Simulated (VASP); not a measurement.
# VSi (CsCl type): relaxation of cell and atoms with LDA

Crystal: VSi (CsCl type).

```
V Si
1.0
     2.77219    0.00000    0.00000
     0.00000    2.77219    0.00000
     0.00000    0.00000    2.77219
V Si
1 1
Direct
  0.00000 0.00000 0.00000
  0.50000 0.50000 0.50000
```

| Quantity | Value |
| --- | --- |
| Program | VASP 6.6.1 |
| Task | relaxation of cell and atoms |
| Functional | LDA |
| Potentials or basis | VASP PAW LDA potentials, release 64 (V_sv, Si) |
| Cutoff | 600 eV |
| k mesh | 14 × 14 × 14 |
| Occupations | fermi-dirac, width 0.1 eV |
| Spin | no spin polarisation |
| Target pressure | 39 GPa |
| Dipole correction | no |
| Further INCAR settings | ALGO = Normal; EDIFF = 1e-06; IBRION = 2; EDIFFG = -0.005; NSW = 32; ISIF = 3 |

| Quantity | Value |
| --- | --- |
| Relaxed volume | 10.67 Å³/atom |
| Relaxed cell | a = 2.774 Å, b = 2.774 Å, c = 2.774 Å, α = 90.00°, β = 90.00°, γ = 90.00° |
| Space group after relaxing (to 0.1 Å) | Pm-3m (No. 221) |
| Energy change on relaxing (the run minimises the enthalpy) | -5.6 meV/atom |
| Ionic steps | 3 |
| Pressure after relaxing | 39.0 GPa |
| Band gap on the k mesh | zero (an odd number of electrons rules out a gap without spin polarisation) |

Step by step:
```tsv
step	energy change (eV)	largest force (eV/Å)	pressure (GPa)	volume (Å³)
1	0.0000	0.0000	39.78	21.30
2	-0.0386	0.0000	37.23	21.47
3	-0.0111	0.0000	38.99	21.35
```

Final structure:
```yaml
crystal:
  lattice:
    - [2.77415, 0.00000, 0.00000]
    - [0.00000, 2.77415, 0.00000]
    - [0.00000, 0.00000, 2.77415]
  atoms:
    - { symbol: V, position: [0.00000, 0.00000, 0.00000] }
    - { symbol: Si, position: [0.50000, 0.50000, 0.50000] }
```

Levels at points of the mesh, in eV from the Fermi level:
| k point | band 6 | band 7 | band 8 | band 9 | band 10 | band 11 | band 12 |
| --- | --- | --- | --- | --- | --- | --- | --- |
| (0.00, 0.00, 0.00) | -2.93 | -2.93 | 1.76 | 1.76 | 1.76 | 3.93 | 3.93 |
| (0.50, 0.00, 0.00) | -7.73 | -1.50 | -0.95 | -0.95 | 2.13 | 3.57 | 6.34 |
| (0.50, 0.50, 0.00) | -3.97 | -3.97 | -2.52 | 0.06 | 0.06 | 3.27 | 5.47 |
| (0.50, 0.50, 0.50) | -5.76 | -5.76 | -1.62 | 3.37 | 3.37 | 3.46 | 3.46 |

Run time: 34 s on 1 thread of Intel Xeon 8481C, on a shared host, peak memory 0.16 GiB.

Caveat: the cell is relaxed towards a set pressure, so the run minimises the enthalpy, not the energy; an odd number of electrons without spin polarisation forces a metal; a magnetic or distorted state may lie lower.
